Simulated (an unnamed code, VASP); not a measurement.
# SrCaI2 in VASP and in the unnamed code

INCAR

```
PREC = Accurate
ENCUT = 600
EDIFF = 1E-6
ISMEAR = 0
SIGMA = 0.1
LREAL = F
LASPH = T
NELM = 100
ALGO = Normal
ISIF = 3
LWAVE = F
LCHARG = F
GGA = PE
IBRION = 2
NSW = 90
EDIFFG = -0.04
```

Contents of KPOINTS:

```
Automatic mesh
0
Gamma
  6 6 4
```

Contents of POSCAR:

```
SrCaI2
1.0
    3.5990417600      0.0000000000      0.0000000000
    0.0000000000      3.5990417600      0.0000000000
    0.0000000000      0.0000000000      6.8610403700
Sr Ca I
1 1 2
Direct
    0.0000000000      0.0000000000      0.5000000000
    0.0000000000      0.0000000000      0.0000000000
    0.5000000000      0.5000000000      0.2549852700
    0.5000000000      0.5000000000      0.7450147300
```

Input for the unnamed code:

```yaml
crystal:
  lattice:
    - [3.59904176, 0.0, 0.0]
    - [0.0, 3.59904176, 0.0]
    - [0.0, 0.0, 6.86104037]
  atoms:
    - { symbol: Sr, position: [0.0, 0.0, 0.5] }
    - { symbol: Ca, position: [0.0, 0.0, 0.0] }
    - { symbol: I, position: [0.5, 0.5, 0.25498527] }
    - { symbol: I, position: [0.5, 0.5, 0.74501473] }
basis:
  ecutwfc: 420
kpoints:
  mp_grid: { grid: [6, 6, 4] }
hamiltonian:
  xc: pbe
scf:
  occupations: { method: gaussian, width: 0.1 }
  lower_state_search: "off"
output:
  forces: true
  stress: true
  eigenvalues: true
relax:
  adjacent_minimum: "off"
  f_tol: 0.04
  max_steps: 70
  cell: { stress_tol: 0.4 }
```

Alike in both runs: task relaxation of cell and atoms; functional PBE; k mesh 6 × 6 × 4; occupations gaussian, width 0.1 eV; no spin polarisation.

```csv
,VASP,unnamed code
version,VASP 6.6.1,unnamed code
potentials or method,"VASP PAW PBE potentials, release 64 (Sr_sv, Ca_sv, I), cutoff 600 eV","scalar-relativistic, plane waves, PAW"
valence electrons in the cell,34,54
```

The unnamed code gave:

| Quantity | Value |
| --- | --- |
| gap on the k mesh at the Fermi level, each at its own relaxed structure (eV) | none |
| relaxed volume (Å³/atom) | 33.47 |
| relaxed cell length with the largest relative difference (Å) | 8.092 |

Task: Which values does VASP return?

Result: gap on the k mesh at the Fermi level, each at its own relaxed structure (eV): none; relaxed volume (Å³/atom): 34.07; relaxed cell length with the largest relative difference (Å): 8.220.

A gap of «none» marks a metal or a gap that the smearing closes. VASP's potentials hold 34 valence electrons a cell and the unnamed code's 54, so a difference there can come from the potentials and not from the codes.

Spin-orbit coupling is off throughout. Noted on VASP's run: the volume moved by over 15 %.

How long it took:

|  | VASP | unnamed code |
| --- | --- | --- |
| wall time | not given | 27 s |
| run on | 1 core | 1 thread |
| processor | AMD EPYC 7R13 (Zen 3) | Intel Xeon 6975P-C (Granite Rapids) |
| launch command | `mpirun -np 1 vasp_std > vasp.out` | `dft run input.yaml --threads 1 --pin off --max-ram 2048MiB --backend cpu --events-out ev --progress --plain --runs-dir out` |

Each time is that of a single run on a host shared with other jobs, which can slow it. The unnamed code's time covers its whole relaxation, of 8 steps. The unnamed code was a development build. These times show the scale of the cost.
